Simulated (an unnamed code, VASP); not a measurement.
**Two plane-wave programs on Ca**

```
Ca
1.0
    -1.95543    1.95543    2.75780
     1.95543   -1.95543    2.75780
     1.95543    1.95543   -2.75780
Ca
1
Direct
  0.50000 0.50000 0.00000
```

Alike in both runs: functional PBE; k mesh 20 × 20 × 20; occupations gaussian, width 0.1 eV; no spin polarisation.

The unnamed code relaxed the structure, and its values are those at the end. VASP's run is a single point on that final structure, the one shown.

|  | VASP | unnamed code |
| --- | --- | --- |
| version | VASP 6.6.1 | unnamed code |
| potentials or method | VASP PAW PBE potentials, release 64 (Ca_sv) | scalar-relativistic, plane waves, PAW |
| plane-wave cutoff (eV) | 520 | 420 |
| valence electrons in the cell | 10 | 10 |

```csv
,VASP,unnamed code,unnamed code less VASP
gap on the k mesh at the Fermi level (eV),none,none,-
pressure (GPa),0.0,0.0,-0.01
```

A gap of «none» marks a metal or a gap that the smearing closes.
